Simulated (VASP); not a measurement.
# Li (Fm-3m) in VASP: a series of runs

Runs on Li. Level: LDA. Tasks: single point, relaxation of cell and atoms.

Everything below comes from runs of VASP 6.6.1. Logs are shortened: lines on timing, memory, paths and dates and some standing lists are left out, and cuts for length are marked.

## 1. The cell of the first run

The structure is cubic, space group Fm-3m (No. 225). The conventional cell has a = 4.090 Å, b = 4.090 Å, c = 4.090 Å, α = 90.00°, β = 90.00°, γ = 90.00°. Within 3.8 Å of Li (site symmetry m-3m) lie 12 Li at 2.89 Å.

This isn't the form of Li at room conditions, which is bcc.

## 2. Single point, LDA

Contents of INCAR:

```
PREC = Accurate
ENCUT = 750
EDIFF = 1E-6
ISMEAR = 0
SIGMA = 0.1
LREAL = False
LASPH = True
NELM = 120
ALGO = Normal
ISIF = 2
LWAVE = False
LCHARG = True
LELF = True
LVHAR = True
NBANDS = 8
GGA_COMPAT = False
```

Contents of KPOINTS:

```
regular mesh
0
Gamma
  18 18 18
```

Contents of POSCAR:

```
Li
1.0
    0.0000000000      2.0450029359      2.0450029359
    2.0450029359      0.0000000000      2.0450029359
    2.0450029359      2.0450029359      0.0000000000
Li
1
Direct
    0.0000000000      0.0000000000      0.0000000000
```

Potentials or basis: VASP PAW LDA potentials, release 64 (Li_sv).

The run is started by

```bash
$ cat potpaw_LDA.64/Li_sv/POTCAR > POTCAR
$ mpirun -np 1 vasp_std > vasp.out
```

OUTCAR:

```text
PREC = Accurate
   ENCUT = 750
   EDIFF = 1E-6
   ISMEAR = 0
   LREAL = False
   LASPH = True
   NELM = 120
   ISIF = 2

 ion  position               nearest neighbor table
   1  0.000  0.000  0.000-

  LATTYP: Found a face centered cubic cell.
 ALAT       =     4.0900058718

  Lattice vectors:

 A1 = (   0.0000000000,   2.0450029359,   2.0450029359)
 A2 = (   2.0450029359,   0.0000000000,   2.0450029359)
 A3 = (   2.0450029359,   2.0450029359,   0.0000000000)

Analysis of symmetry for initial positions (statically):
=====================================================================
 Subroutine PRICEL returns:
 Original cell was already a primitive cell.

 Routine SETGRP: Setting up the symmetry group for a
 face centered cubic supercell.

 Subroutine GETGRP returns: Found 48 space group operations
 (whereof 48 operations were pure point group operations)
 out of a pool of 48 trial point group operations.

The static configuration has the point symmetry O_h .

Analysis of symmetry for dynamics (positions and initial velocities):
=====================================================================
 Subroutine PRICEL returns:
 Original cell was already a primitive cell.

 Routine SETGRP: Setting up the symmetry group for a
 face centered cubic supercell.

 Subroutine GETGRP returns: Found 48 space group operations
 (whereof 48 operations were pure point group operations)
 out of a pool of 48 trial point group operations.

The dynamic configuration has the point symmetry O_h .

 Subroutine INISYM returns: Found 48 space group operations
 (whereof 48 operations are pure point group operations),
 and found     1 'primitive' translations

----------------------------------------------------------------------------------------

                                     Primitive cell

  volume of cell :      17.1046

  direct lattice vectors                    reciprocal lattice vectors
     0.000000000  2.045002936  2.045002936    -0.244498426  0.244498426  0.244498426
     2.045002936  0.000000000  2.045002936     0.244498426 -0.244498426  0.244498426
     2.045002936  2.045002936  0.000000000     0.244498426  0.244498426 -0.244498426

  length of vectors
     2.892070887  2.892070887  2.892070887     0.423483697  0.423483697  0.423483697

  position of ions in fractional coordinates (direct lattice)
     0.000000000  0.000000000  0.000000000

  ion indices of the primitive-cell ions
   primitive index   ion index
                 1           1

[... 77 lines left out ...]
   ISIF   =      2    stress and relaxation
   ISYM   =      2    0-nonsym 1-usesym 2-fastsym
   POTIM  = 0.5000    time-step for ionic-motion
   TEBEG  =    0.0;   TEEND  =   0.0 temperature during run
   PSTRESS=    0.0 pullay stress
   NELECT =       3.0000    total number of electrons
   NUPDOWN=      -1.0000    fix difference up-down
   EMIN   =  10.00;   EMAX   =-10.00  energy-range for DOS
   EFERMI =   0.00;   METHOD = LEGACY
   ISMEAR =     0;   SIGMA  =   0.10  broadening in eV -4-tet -1-fermi 0-gaus
   EFERMI_NEDOS =   21; number of points for ismear=-14 and -15
   IALGO  =     38    algorithm
   IMIX   =      4    mixing-type and parameters
     AMIX     =   0.40;   BMIX     =  1.00
     AMIX_MAG =   1.60;   BMIX_MAG =  1.00
  volume/ion in A,a.u.               =      17.10       115.43
  Fermi-wavevector in a.u.,A,eV,Ry     =   0.916385  1.731717 11.425649  0.839762
  Thomas-Fermi vector in A             =   2.041234
   LORBIT       =      0    0 simple, 1 ext, 2 COOP (PROOUT), +10 PAW based schemes
   GGA     = CA    functional components
   LHFCALC =     F    Hartree Fock is set to
   AEXX    =    0.0000 exact exchange contribution
   IVDW    =     0    specifies the selected vdW correction
   LEPSILON=     F    determine dielectric tensor
   LRPA    =     F    only Hartree local field effects (RPA)
 non-spin polarized calculation
 Gauss-broadening in eV      SIGMA  =   0.10
  energy-cutoff  :      750.00
  volume of cell :       17.10
 maximum number of plane-waves:       822
 NGX is ok and might be reduce to    28

 number of electron       2.9999999 magnetization

 Free energy of the ion-electron system (eV)
  ---------------------------------------------------
  ext. energy  EPLUGINS =         0.00000000
  ---------------------------------------------------
  free energy    TOTEN  =        -2.04040089 eV

  energy without entropy =       -2.03893005  energy(sigma->0) =       -2.03966547

 E-fermi :   1.1163     XC(G=0):  -7.5862

 val. band max:        1.0484376697   @ k =   0.4444   0.2778   0.0000
 cond. band min:       1.1207911973   @ k =   0.5000   0.2222   0.0556
 fundamental gap:      0.0723535276
 Fermi energy:         1.1162682802

 k-point     1 :       0.0000    0.0000    0.0000
  band No.  band energies     occupation
      1     -44.2353      2.00000
      2      -2.5893      2.00000
      3      17.0268      0.00000
      4      17.0268      0.00000
      5      17.0268      0.00000
      6      21.4447      0.00000
      7      21.4447      0.00000
      8      21.4447      0.00000
[... 243 lines left out ...]
 k-point    24 :      -0.2222    0.0556    0.0000
  band No.  band energies     occupation
      1     -44.2162      2.00000
      2      -1.4659      2.00000
      3      10.3615      0.00000
      4      14.6515      0.00000
      5      16.3588      0.00000
      6      20.7925      0.00000
      7      21.5628      0.00000
      8      22.2879      0.00000

 [... further k-points ...]

------------------------ aborting loop because EDIFF is reached ----------------------------------------

  FORCE on cell =-STRESS in cart. coord.  units (eV):
  Direction    XX          YY          ZZ          XY          YZ          ZX
  --------------------------------------------------------------------------------------
  -------------------------------------------------------------------------------------
  Total        0.1735495      0.1735495      0.1735495      0.0000000      0.0000000     -0.0000000
  in kB       16.2563182     16.2563182     16.2563182      0.0000000      0.0000000     -0.0000000
  external PRESSURE =      16.2563182 kB  Pullay stress =       0.0000000 kB

 VOLUME and BASIS-vectors are now :
 -----------------------------------------------------------------------------
  energy-cutoff  :      750.00
  volume of cell :       17.10
      direct lattice vectors                 reciprocal lattice vectors
     0.000000000  2.045002936  2.045002936    -0.244498426  0.244498426  0.244498426
     2.045002936  0.000000000  2.045002936     0.244498426 -0.244498426  0.244498426
     2.045002936  2.045002936  0.000000000     0.244498426  0.244498426 -0.244498426

 POSITION                                       TOTAL-FORCE (eV/Angst)
 -----------------------------------------------------------------------------------
      0.00000      0.00000      0.00000        -0.000000      0.000000     -0.000000
 -----------------------------------------------------------------------------------
    total drift:                               -0.000000     -0.000000     -0.000000

  FREE ENERGIE OF THE ION-ELECTRON SYSTEM (eV)
  ---------------------------------------------------
  free  energy   TOTEN  =        -2.0404008915 eV

  energy  without entropy=       -2.0389300491  energy(sigma->0) =       -2.03966547
```

stdout:

```text
POSCAR found type information on POSCAR Li
 POSCAR found :  1 types and       1 ions
 scaLAPACK will be used
 LDA part: xc-table for (Slater(with rela. corr.)+CA(PZ))
 , standard interpolation
 POSCAR, INCAR and KPOINTS ok, starting setup
 FFT: planning ... GRIDC
 FFT: planning ... GRID_SOFT
 FFT: planning ... GRID
 WAVECAR not read
 entering main loop
```

Wall time 59 s (1 thread of Intel Xeon (Emerald Rapids), shared host); peak memory 0.15 GiB.

What came out:

| Item | Value |
| --- | --- |
| Free energy | -2.0404 eV |
| Pressure | 1.6 GPa |
| Band gap on the k mesh | zero (an odd number of electrons rules out a gap without spin polarisation) |

Levels at points of the mesh, in eV from the Fermi level:
```
           k point  band 1  band 2  band 3  band 4  band 5
(0.00, 0.00, 0.00)  -45.35   -3.71   15.91   15.91   15.91
(0.50, 0.00, 0.00)  -45.31   -0.11    3.56   13.99   13.99
(0.50, 0.50, 0.00)  -45.30    1.61    5.41    9.31    9.31
```

(Part 1 of 2 ends here.)

The gap in the log of VASP goes by the Fermi energy; the results here count the filled bands.